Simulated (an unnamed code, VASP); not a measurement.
## CdGeAs2 in VASP and in the unnamed code

```
CELL_PARAMETERS angstrom
-3.02417 3.02417 5.74198
3.02417 -3.02417 5.74198
3.02417 3.02417 -5.74198
ATOMIC_POSITIONS crystal
Cd 0.25000 0.75000 0.50000
Cd 0.50000 0.50000 0.00000
Ge 0.00000 0.00000 0.00000
Ge 0.75000 0.25000 0.50000
As 0.87500 0.34826 0.97326
As 0.65174 0.62500 0.52674
As 0.37500 0.90174 0.02674
As 0.09826 0.12500 0.47326
```

Alike in both runs: task single point; functional PBE; k mesh 8 × 8 × 8; occupations gaussian, width 0.01 eV; no spin polarisation.

|  | VASP | unnamed code |
| --- | --- | --- |
| version | VASP 6.6.1 | unnamed code |
| potentials or method | VASP PAW PBE potentials, release 64 (Cd, Ge_d, As) | scalar-relativistic, plane waves, PAW |
| plane-wave cutoff (eV) | 520 | 420 |
| valence electrons in the cell | 72 | 128 |

|  | VASP | unnamed code | unnamed code less VASP |
| --- | --- | --- | --- |
| gap on the k mesh at the Fermi level (eV) | 0.12 | 0.12 | 0.000 |
| least direct gap on the mesh (eV) | 0.21 | 0.21 | +0.002 |
| pressure (GPa) | 0.2 | 0.0 | -0.19 |
| rms of the force components (eV/Å) | 0.003 | 0.000 | -0.0033 |

Atom by atom the forces differ by 0.003 eV/Å (rms over components). The functional is the same, so the differences come from potentials, cutoffs and numerics. VASP's potentials hold 72 valence electrons a cell and the unnamed code's 128, so a difference there can come from the potentials and not from the codes.

Run times:

- unnamed code: 297 s of wall time on 2 threads of a virtual AMD Turin (Zen 5), started by `dft run input.yaml --threads 2 --pin off --max-ram 5120MiB --backend cpu --events-out ev --progress --plain --runs-dir out`.

Each run was timed once on a host shared with other jobs, which can slow it. A run may also have computed things that aren't shown. The unnamed code was a development build. These times show the scale of the cost.
